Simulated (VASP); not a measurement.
Input of a VASP 6.6.1 run:

Contents of INCAR:

```
PREC     = Accurate       # precision mode
ENCUT    = 500            # plane-wave cutoff, eV
EDIFF    = 1E-6           # SCF threshold, eV
ISMEAR   = 1              # smearing method
SIGMA    = 0.1            # smearing width, eV
LREAL    = False          # projectors in reciprocal space
LASPH    = True           # aspherical terms in the spheres
NELM     = 120            # most SCF steps
ALGO     = Normal         # electronic algorithm
ISIF     = 2              # what is computed and relaxed
LWAVE    = False          # write WAVECAR
LCHARG   = False          # write CHGCAR
GGA      = PE             # functional
NBANDS   = 29             # bands
GGA_COMPAT= False
```

KPOINTS

```
regular mesh
0
Gamma
  4 4 4
```

File POSCAR:

```
Sr3Zn
1.0
    5.4799420000      0.0000000000      0.0000000000
    0.0000000000      5.4799420000      0.0000000000
    0.0000000000      0.0000000000      5.4799420000
Sr Zn
3 1
Direct
    0.5000000000      0.0000000000      0.5000000000
    0.5000000000      0.5000000000      0.0000000000
    0.0000000000      0.5000000000      0.5000000000
    0.0000000000      0.0000000000      0.0000000000
```

Potentials or basis: VASP PAW PBE potentials, release 64 (Sr_sv, Zn).

The run is started by

```bash
$ cat potpaw_PBE.64/Sr_sv/POTCAR potpaw_PBE.64/Zn/POTCAR > POTCAR
$ mpirun -np 1 vasp_std > vasp.out
```

**Question.** What does it give for the band gap on the k mesh?

**Answer.** Zero (bands 21 and 22 overlap by 0.52 eV).

**Question.** What does it give for the pressure?

**Answer.** 0.0 GPa.

The PBE single point behind this (4 atoms in its input) took 37 s of wall time on one MPI rank of Intel Xeon (Emerald Rapids). The host was shared, so the time is rough.
